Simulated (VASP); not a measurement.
# Yb (Pm-3m) in VASP: notebook

The runs below take Yb through single point, with PBE.

Everything below comes from runs of VASP 6.6.1. Logs are shortened: lines on timing, memory, paths and dates and some standing lists are left out, and cuts for length are marked.

### 1 The cell of the first run

The structure is cubic, space group Pm-3m (No. 221). Conventional cell: a = 3.390 Å, b = 3.390 Å, c = 3.390 Å, α = 90.00°, β = 90.00°, γ = 90.00°. Yb (site symmetry m-3m) has 6 Yb at 3.39 Å within 4.5 Å.

This isn't the form of Yb at room conditions, which is fcc.

### 2 Single point, PBE

INCAR

```
SYSTEM = Yb
  PREC = Accurate
  ENCUT = 600
  EDIFF = 1E-6
  ISMEAR = -1
  SIGMA = 0.1
  LREAL = .False.
  LASPH = .True.
  NELM = 200
  ALGO = Normal
  ISIF = 2
  LWAVE = .False.
  LCHARG = .False.
  GGA = PE
  NBANDS = 18
  GGA_COMPAT = .False.
  LMAXMIX = 6
```

KPOINTS

```
regular mesh
0
Gamma
  9 9 9
  0 0 0
```

POSCAR

```
Yb
1.0
    3.3895683111      0.0000000000      0.0000000000
    0.0000000000      3.3895683111      0.0000000000
    0.0000000000      0.0000000000      3.3895683111
Yb
1
Direct
    0.0000000000      0.0000000000      0.0000000000
```

Potentials or basis: VASP PAW PBE potentials, release 64 (Yb).

Run with:

```console
cat potpaw_PBE.64/Yb/POTCAR > POTCAR
mpirun -np 1 vasp_std > vasp.out
```

OUTCAR:

```text
SYSTEM = Yb
   PREC = Accurate
   ENCUT = 600
   EDIFF = 1E-6
   ISMEAR = -1
   LREAL = .False.
   LASPH = .True.
   NELM = 200
   ISIF = 2
   GGA = PE

 ion  position               nearest neighbor table
   1  0.000  0.000  0.000-

  LATTYP: Found a simple cubic cell.
 ALAT       =     3.3895683111

  Lattice vectors:

 A1 = (   3.3895683111,   0.0000000000,   0.0000000000)
 A2 = (   0.0000000000,   3.3895683111,   0.0000000000)
 A3 = (   0.0000000000,   0.0000000000,   3.3895683111)

Analysis of symmetry for initial positions (statically):
=====================================================================
 Subroutine PRICEL returns:
 Original cell was already a primitive cell.

 Routine SETGRP: Setting up the symmetry group for a
 simple cubic supercell.

 Subroutine GETGRP returns: Found 48 space group operations
 (whereof 48 operations were pure point group operations)
 out of a pool of 48 trial point group operations.

The static configuration has the point symmetry O_h .

Analysis of symmetry for dynamics (positions and initial velocities):
=====================================================================
 Subroutine PRICEL returns:
 Original cell was already a primitive cell.

 Routine SETGRP: Setting up the symmetry group for a
 simple cubic supercell.

 Subroutine GETGRP returns: Found 48 space group operations
 (whereof 48 operations were pure point group operations)
 out of a pool of 48 trial point group operations.

The dynamic configuration has the point symmetry O_h .

 Subroutine INISYM returns: Found 48 space group operations
 (whereof 48 operations are pure point group operations),
 and found     1 'primitive' translations

----------------------------------------------------------------------------------------

                                     Primitive cell

  volume of cell :      38.9433

  direct lattice vectors                    reciprocal lattice vectors
     3.389568311  0.000000000  0.000000000     0.295022819  0.000000000  0.000000000
     0.000000000  3.389568311  0.000000000     0.000000000  0.295022819  0.000000000
     0.000000000  0.000000000  3.389568311     0.000000000  0.000000000  0.295022819

  length of vectors
     3.389568311  3.389568311  3.389568311     0.295022819  0.295022819  0.295022819

  position of ions in fractional coordinates (direct lattice)
[... 71 lines left out ...]
   ISPIN  =      1    spin polarized calculation?
   LNONCOLLINEAR =      F non collinear calculations
   LSORBIT =      F    spin-orbit coupling
   LASPH  =      T    aspherical Exc in radial PAW
   ENCUT  =  600.0 eV  44.10 Ry    6.64 a.u.   6.77  6.77  6.77*2*pi/ulx,y,z
   NELM   =    200;   NELMIN=  2; NELMDL= -5     # of ELM steps
   EDIFF  = 0.1E-05   stopping-criterion for ELM
   LREAL  =      F    real-space projection
   EDIFFG = 0.1E-04   stopping-criterion for IOM
   NSW    =      0    number of steps for IOM
   IBRION =     -1    ionic relax: 0-MD 1-quasi-New 2-CG
   NFREE  =      0    steps in history (QN), initial steepest desc. (CG)
   ISIF   =      2    stress and relaxation
   ISYM   =      2    0-nonsym 1-usesym 2-fastsym
   POTIM  = 0.5000    time-step for ionic-motion
   TEBEG  =    0.0;   TEEND  =   0.0 temperature during run
   PSTRESS=    0.0 pullay stress
   NELECT =      24.0000    total number of electrons
   NUPDOWN=      -1.0000    fix difference up-down
   EMIN   =  10.00;   EMAX   =-10.00  energy-range for DOS
   EFERMI =   0.00;   METHOD = LEGACY
   ISMEAR =    -1;   SIGMA  =   0.10  broadening in eV -4-tet -1-fermi 0-gaus
   EFERMI_NEDOS =   21; number of points for ismear=-14 and -15
   IALGO  =     38    algorithm
   IMIX   =      4    mixing-type and parameters
     AMIX     =   0.40;   BMIX     =  1.00
     AMIX_MAG =   1.60;   BMIX_MAG =  1.00
  volume/ion in A,a.u.               =      38.94       262.80
  Fermi-wavevector in a.u.,A,eV,Ry     =   1.393160  2.632690 26.407459  1.940894
  Thomas-Fermi vector in A             =   2.516833
   LORBIT       =      0    0 simple, 1 ext, 2 COOP (PROOUT), +10 PAW based schemes
   GGA     = PE    functional components
   LHFCALC =     F    Hartree Fock is set to
   AEXX    =    0.0000 exact exchange contribution
   IVDW    =     0    specifies the selected vdW correction
   LEPSILON=     F    determine dielectric tensor
   LRPA    =     F    only Hartree local field effects (RPA)
 non-spin polarized calculation
  energy-cutoff  :      600.00
  volume of cell :       38.94
 maximum number of plane-waves:      1325
 NGX is ok and might be reduce to    28

 number of electron      24.0000001 magnetization

 Free energy of the ion-electron system (eV)
  ---------------------------------------------------
  ext. energy  EPLUGINS =         0.00000000
  ---------------------------------------------------
  free energy    TOTEN  =        -3.08262272 eV

  energy without entropy =       -2.98935576  energy(sigma->0) =       -3.03598924

 E-fermi :   1.1672     XC(G=0):  -9.0727

 val. band max:        1.1184843625   @ k =   0.4444   0.3333   0.3333
 cond. band min:       1.1819469820   @ k =   0.4444   0.1111   0.0000
 fundamental gap:      0.0634626196
 Fermi energy:         1.1671621000

 k-point     1 :       0.0000    0.0000    0.0000
  band No.  band energies     occupation
      1     -50.7923      2.00000
      2     -22.9647      2.00000
      3     -22.9647      2.00000
      4     -22.9647      2.00000
      5      -3.6146      2.00000
      6       0.6337      1.99041
[... 481 lines left out ...]
      5       0.3743      1.99928
      6       0.5831      1.99420
[... 10 lines left out ...]
     17       6.0082      0.00000
     18       9.5516      0.00000

 [... further k-points ...]

------------------------ aborting loop because EDIFF is reached ----------------------------------------

  FORCE on cell =-STRESS in cart. coord.  units (eV):
  Direction    XX          YY          ZZ          XY          YZ          ZX
  --------------------------------------------------------------------------------------
  -------------------------------------------------------------------------------------
  Total        0.1029919      0.1029919      0.1029919      0.0000000      0.0000000      0.0000000
  in kB        4.2372154      4.2372154      4.2372154      0.0000000      0.0000000      0.0000000
  external PRESSURE =       4.2372154 kB  Pullay stress =       0.0000000 kB

 VOLUME and BASIS-vectors are now :
 -----------------------------------------------------------------------------
  energy-cutoff  :      600.00
  volume of cell :       38.94
      direct lattice vectors                 reciprocal lattice vectors
     3.389568311  0.000000000  0.000000000     0.295022819  0.000000000  0.000000000
     0.000000000  3.389568311  0.000000000     0.000000000  0.295022819  0.000000000
     0.000000000  0.000000000  3.389568311     0.000000000  0.000000000  0.295022819

 POSITION                                       TOTAL-FORCE (eV/Angst)
 -----------------------------------------------------------------------------------
      0.00000      0.00000      0.00000         0.000000      0.000000      0.000000
 -----------------------------------------------------------------------------------
    total drift:                               -0.000000     -0.000000     -0.000000

  FREE ENERGIE OF THE ION-ELECTRON SYSTEM (eV)
  ---------------------------------------------------
  free  energy   TOTEN  =        -3.0826227197 eV

  energy  without entropy=       -2.9893557597  energy(sigma->0) =       -3.03598924
```

OSZICAR:

```text
N       E                     dE             d eps       ncg     rms          rms(c)
DAV:   1     0.132223386593E+03    0.13222E+03   -0.92748E+03  1588   0.983E+03
DAV:   2     0.153180492356E+02   -0.11691E+03   -0.11222E+03  1574   0.590E+02
DAV:   3    -0.717009554634E+00   -0.16035E+02   -0.15859E+02  1852   0.130E+02
DAV:   4    -0.310147693543E+01   -0.23845E+01   -0.23736E+01  2442   0.372E+01
[... 20 lines left out ...]
DAV:  25    -0.308263039564E+01    0.10900E-04   -0.99932E-05  2390   0.169E-01    0.935E-02
DAV:  26    -0.308262607113E+01    0.43245E-05   -0.38741E-06  1462   0.594E-02    0.371E-02
DAV:  27    -0.308262395965E+01    0.21115E-05   -0.19415E-06  1008   0.448E-02    0.335E-02
DAV:  28    -0.308262284213E+01    0.11175E-05   -0.15817E-06   866   0.438E-02    0.266E-02
DAV:  29    -0.308262271974E+01    0.12239E-06   -0.47105E-07   848   0.154E-02
   1 F= -.30826227E+01 E0= -.30359892E+01  d E =-.932670E-01
```

stdout:

```text
POSCAR found type information on POSCAR Yb
 POSCAR found :  1 types and       1 ions
 scaLAPACK will be used
 LDA part: xc-table for (Slater+PW92), standard interpolation
 POSCAR, INCAR and KPOINTS ok, starting setup
 FFT: planning ... GRIDC
 FFT: planning ... GRID_SOFT
 FFT: planning ... GRID
 WAVECAR not read
 entering main loop
```

Run time: 56 s. Hardware: 1 thread of Intel Xeon 8481C, shared host; peak memory 0.18 GiB.

Results:

```yaml
Free_energy: -3.0826 eV
Pressure: 0.4 GPa
Band_gap_on_the_k_mesh: zero (bands 12 and 13 overlap by 0.40 eV)
```

Caveat: spin-orbit coupling is left out, which moves the levels of the heavy elements. Spin polarisation is off, so any magnetic state and its effect on volume and gap are missing.

### 3 Single point, PBE (42.06 Å³/atom)

This run uses another cell than the first one, of 42.06 Å³/atom.

INCAR

```
PREC     = Accurate       # precision mode
ENCUT    = 600            # plane-wave cutoff, eV
EDIFF    = 1E-6           # SCF threshold, eV
ISMEAR   = -1             # smearing method
SIGMA    = 0.1            # smearing width, eV
LREAL    = F              # projectors in reciprocal space
LASPH    = T              # aspherical terms in the spheres
NELM     = 200            # most SCF steps
ALGO     = Normal         # electronic algorithm
ISIF     = 2              # what is computed and relaxed
LWAVE    = F              # write WAVECAR
LCHARG   = F              # write CHGCAR
GGA      = PE             # functional
NBANDS   = 18             # bands
GGA_COMPAT= F            
LMAXMIX  = 6              # l up to which the mixer works
```

KPOINTS

```
Automatic mesh
0
Gamma
  11 11 11
```

POSCAR

```
Yb
1.0
    3.4776481689      0.0000000000      0.0000000000
    0.0000000000      3.4776481689      0.0000000000
    0.0000000000      0.0000000000      3.4776481689
Yb
1
Direct
    0.0000000000      0.0000000000      0.0000000000
```

Potentials or basis: VASP PAW PBE potentials, release 64 (Yb).

Run with:

```console
cat potpaw_PBE.64/Yb/POTCAR > POTCAR
mpirun -np 1 vasp_std > vasp.out
```

OUTCAR:

```text
PREC = Accurate
   ENCUT = 600
   EDIFF = 1E-6
   ISMEAR = -1
   LREAL = F
   LASPH = T
   NELM = 200
   ISIF = 2
   GGA = PE

 ion  position               nearest neighbor table
   1  0.000  0.000  0.000-

  LATTYP: Found a simple cubic cell.
 ALAT       =     3.4776481689

  Lattice vectors:

 A1 = (   3.4776481689,   0.0000000000,   0.0000000000)
 A2 = (   0.0000000000,   3.4776481689,   0.0000000000)
 A3 = (   0.0000000000,   0.0000000000,   3.4776481689)

[... 680 lines left out ...]
     17       6.6719      0.00000
     18       8.3330      0.00000

 [... further k-points ...]

------------------------ aborting loop because EDIFF is reached ----------------------------------------

  FORCE on cell =-STRESS in cart. coord.  units (eV):
  Direction    XX          YY          ZZ          XY          YZ          ZX
  --------------------------------------------------------------------------------------
  -------------------------------------------------------------------------------------
  Total       -0.6838496     -0.6838496     -0.6838496     -0.0000000     -0.0000000      0.0000000
  in kB      -26.0503900    -26.0503900    -26.0503900     -0.0000000     -0.0000000      0.0000000
  external PRESSURE =     -26.0503900 kB  Pullay stress =       0.0000000 kB

 VOLUME and BASIS-vectors are now :
 -----------------------------------------------------------------------------
  energy-cutoff  :      600.00
  volume of cell :       42.06
      direct lattice vectors                 reciprocal lattice vectors
     3.477648169  0.000000000  0.000000000     0.287550652  0.000000000  0.000000000
     0.000000000  3.477648169  0.000000000     0.000000000  0.287550652  0.000000000
     0.000000000  0.000000000  3.477648169     0.000000000  0.000000000  0.287550652

 POSITION                                       TOTAL-FORCE (eV/Angst)
 -----------------------------------------------------------------------------------
      0.00000      0.00000      0.00000         0.000000      0.000000      0.000000
 -----------------------------------------------------------------------------------
    total drift:                               -0.000000      0.000000     -0.000000

  FREE ENERGIE OF THE ION-ELECTRON SYSTEM (eV)
  ---------------------------------------------------
  free  energy   TOTEN  =        -3.0765369337 eV

  energy  without entropy=       -2.9797975044  energy(sigma->0) =       -3.02816722
```

OSZICAR:

```text
N       E                     dE             d eps       ncg     rms          rms(c)
DAV:   1     0.129701400620E+03    0.12970E+03   -0.95991E+03  2576   0.982E+03
DAV:   2     0.149152696629E+02   -0.11479E+03   -0.11068E+03  2590   0.562E+02
[... 19 lines left out ...]
DAV:  22    -0.307654868100E+01    0.51052E-03   -0.89870E-04  2224   0.112E+00    0.116E+00
DAV:  23    -0.307654935515E+01   -0.67416E-06   -0.10026E-04  3880   0.824E-02    0.985E-01
DAV:  24    -0.307654733224E+01    0.20229E-05   -0.14294E-06  1714   0.213E-02    0.105E+00
DAV:  25    -0.307653858691E+01    0.87453E-05   -0.74027E-06  2328   0.950E-02    0.910E-01
DAV:  26    -0.307653637448E+01    0.22124E-05   -0.31421E-05  2122   0.203E-01    0.720E-01
DAV:  27    -0.307653693372E+01   -0.55924E-06   -0.18841E-06  2012   0.265E-02
   1 F= -.30765369E+01 E0= -.30281672E+01  d E =-.967394E-01
```

It took 56 s on 1 thread of Intel Xeon 8481C, shared host; peak memory 0.21 GiB.

Results:

```
Free energy            : -3.0765 eV
Pressure               : -2.6 GPa
Band gap on the k mesh : zero (bands 12 and 13 overlap by 0.61 eV)
```

Caveat: spin-orbit coupling is left out, which moves the levels of the heavy elements. Spin polarisation is off, so any magnetic state and its effect on volume and gap are missing.

The gap in the log of VASP goes by the Fermi energy; the results here count the filled bands.